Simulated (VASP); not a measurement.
**Ni4Pt: single point with PBE**

Crystal: Ni4Pt.

```
Ni Pt
1.0
     2.61895    0.00000    0.00000
    -1.30947    2.26807    0.00000
     0.00000    0.00000   20.53840
Ni Pt
8 2
Direct
  0.33333 0.66667 0.95215
  0.33333 0.66667 0.14296
  0.33333 0.66667 0.35704
  0.33333 0.66667 0.54785
  0.66667 0.33333 0.04785
  0.66667 0.33333 0.45215
  0.66667 0.33333 0.64296
  0.66667 0.33333 0.85704
  0.33333 0.66667 0.75000
  0.66667 0.33333 0.25000
```

* Program: VASP 6.6.1
* Task: single point
* Functional: PBE
* Potentials or basis: VASP PAW PBE potentials, release 64 (Ni, Pt)
* Cutoff: 520 eV
* k mesh: 6 × 6 × 1
* Occupations: gaussian, width 0.1 eV
* Spin: collinear spin, ferromagnetic start
* Starting moments: [2.0, 2.0, 2.0, 2.0, 2.0, 2.0, 2.0, 2.0, 0.0, 0.0] μB
* Dipole correction: no
* Further INCAR settings: ALGO = Normal; EDIFF = 1e-06; NBANDS = 65

| Property | Result |
| --- | --- |
| Pressure | -0.2 GPa |
| Largest force | 0.010 eV/Å |
| Net moment | 5.83 μB per cell |
| Site moments | Ni +0.66, +0.72 (each value once); Pt +0.22 μB |
| Valence electrons inside the program's atomic spheres | Ni 9.21, 9.19 (each value once); Pt 9.55 |

Forces on the atoms (eV/Å):
```
Ni   0.000  0.000  0.001
Ni   0.000  0.000  0.010
Ni   0.000  0.000 -0.010
Ni   0.000  0.000 -0.001
Ni   0.000  0.000 -0.001
Ni   0.000  0.000  0.001
Ni   0.000  0.000  0.010
Ni   0.000  0.000 -0.010
Pt   0.000  0.000  0.000
Pt   0.000  0.000  0.000
```

Stress tensor (GPa, compression positive):
```
-0.13  0.00  0.00
 0.00 -0.13  0.00
 0.00  0.00 -0.41
```

Levels at points of the mesh, in eV from the Fermi level:
Spin up:
```tsv
k point	band 52	band 53	band 54	band 55	band 56	band 57	band 58	band 59
(0.00, 0.00, 0.00)	-0.85	-0.85	-0.83	-0.83	-0.55	-0.55	-0.53	-0.53
(0.50, 0.00, 0.00)	0.89	0.89	1.00	1.09	1.77	1.99	2.31	3.15
```
Spin down:
```
           k point  band 48  band 49  band 50  band 51  band 52  band 53
(0.00, 0.00, 0.00)    -0.44    -0.44    -0.10    -0.10    -0.10    -0.10
(0.50, 0.00, 0.00)     0.32     0.77     0.95     1.02     1.04     1.04
```

Run time: 5.4 min on 1 thread of Intel(R) Xeon(R) Platinum 8375C CPU @ 2.90GHz (Ice Lake), with other jobs on the host, peak memory 0.32 GiB.

Caveat: the k points lie up to 0.46 Å⁻¹ apart; spin-orbit coupling is left out, which moves the levels of the heavy elements.
